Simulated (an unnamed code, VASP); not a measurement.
AgO in VASP and in the unnamed code

```
CELL_PARAMETERS angstrom
2.83267 0.00000 0.00000
0.00000 2.83267 0.00000
0.00000 0.00000 2.83267
ATOMIC_POSITIONS crystal
Ag 0.00000 0.00000 0.00000
O 0.50000 0.50000 0.50000
```

Alike in both runs: functional PBEsol; k mesh 6 × 6 × 6; no spin polarisation.

The unnamed code relaxed the structure, and its values are those at the end. VASP's run is a single point on that final structure, the one shown.

|  | VASP | unnamed code |
| --- | --- | --- |
| version | VASP 6.6.1 | unnamed code |
| potentials or method | VASP PAW PBE potentials, release 64 (Ag, O) | PAW plane waves |
| plane-wave cutoff (eV) | 600 | 420 |
| occupations | fermi-dirac, width 0.1 eV | fermi-dirac |
| valence electrons in the cell | 17 | 25 |

|  | VASP | unnamed code | unnamed code less VASP |
| --- | --- | --- | --- |
| gap on the k mesh at the Fermi level (eV) | none | none | - |
| pressure (GPa) | -0.4 | 0.0 | +0.44 |

VASP's potentials were made for PBE, not for PBEsol. A gap of «none» marks a metal or a gap that the smearing closes. VASP's potentials hold 17 valence electrons a cell and the unnamed code's 25, so a difference there can come from the potentials and not from the codes.

The k mesh is coarse, so the values compare programs but aren't converged.
